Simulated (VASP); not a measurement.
A run of VASP 6.6.1:

Contents of INCAR:

```
PREC = Accurate ; ENCUT = 500
EDIFF = 1E-6 ; ISMEAR = 1
SIGMA = 0.1 ; LREAL = F
LASPH = T ; NELM = 120
ALGO = Normal ; ISIF = 2
LWAVE = F ; LCHARG = T
GGA = CA ; LELF = T
LVHAR = T ; NBANDS = 31
GGA_COMPAT = F
```

File KPOINTS:

```
Automatic mesh
0
Gamma
  6 6 6
```

The input POSCAR:

```
CaZn3
1.0
    0.0000000000      2.9118415899      2.9118415899
    2.9118415899      0.0000000000      2.9118415899
    2.9118415899      2.9118415899      0.0000000000
Ca Zn
1 3
Direct
    0.5000000000      0.5000000000      0.5000000000
    0.0000000000      0.0000000000      0.0000000000
    0.2500000000      0.2500000000      0.2500000000
    0.7500000000      0.7500000000      0.7500000000
```

Potentials or basis: VASP PAW LDA potentials, release 64 (Ca_sv, Zn).

Launch:

```sh
$ cat potpaw_LDA.64/Ca_sv/POTCAR potpaw_LDA.64/Zn/POTCAR > POTCAR
$ mpirun -np 1 vasp_std > vasp.out
```

Hardware: 1 thread of Intel(R) Xeon(R) Processor (Emerald Rapids), on a shared host.

Estimate the wall time of this run.

Run time: 26 s on 1 thread of Intel(R) Xeon(R) Processor (Emerald Rapids), on a shared host, peak memory 0.16 GiB. Counts: scf iterations 14, k points 16.
